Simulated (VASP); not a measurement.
Here is a VASP 6.6.1 calculation.

Contents of INCAR:

```
PREC = Accurate
ENCUT = 600
EDIFF = 1E-6
ISMEAR = 0
SIGMA = 0.1
LREAL = False
LASPH = True
NELM = 120
ALGO = Normal
ISIF = 2
LWAVE = False
LCHARG = False
NBANDS = 16
GGA_COMPAT = False
```

KPOINTS

```
regular mesh
0
Gamma
  14 14 14
```

File POSCAR:

```
TiN
1.0
    0.0000000000      2.0859620385      2.0859620385
    2.0859620385      0.0000000000      2.0859620385
    2.0859620385      2.0859620385      0.0000000000
Ti N
1 1
Direct
    0.0000000000      0.0000000000      0.0000000000
    0.5000000000      0.5000000000      0.5000000000
```

Potentials or basis: VASP PAW LDA potentials, release 64 (Ti_sv, N).

The run is started by

```sh
$ cat potpaw_LDA.64/Ti_sv/POTCAR potpaw_LDA.64/N/POTCAR > POTCAR
$ mpirun -np 1 vasp_std > vasp.out
```

(1) Predict the band gap on the k mesh.

(2) Estimate the pressure.

Results:

(1) zero (an odd number of electrons rules out a gap without spin polarisation).

(2) 1.0 GPa.

Caveat: an odd number of electrons without spin polarisation forces a metal; a magnetic or distorted state may lie lower.

Run time: the LDA single point behind this (2 atoms in its input) took 27 s of wall time on one MPI rank of Intel Xeon 8481C. The host was shared with other jobs, which can slow a run.
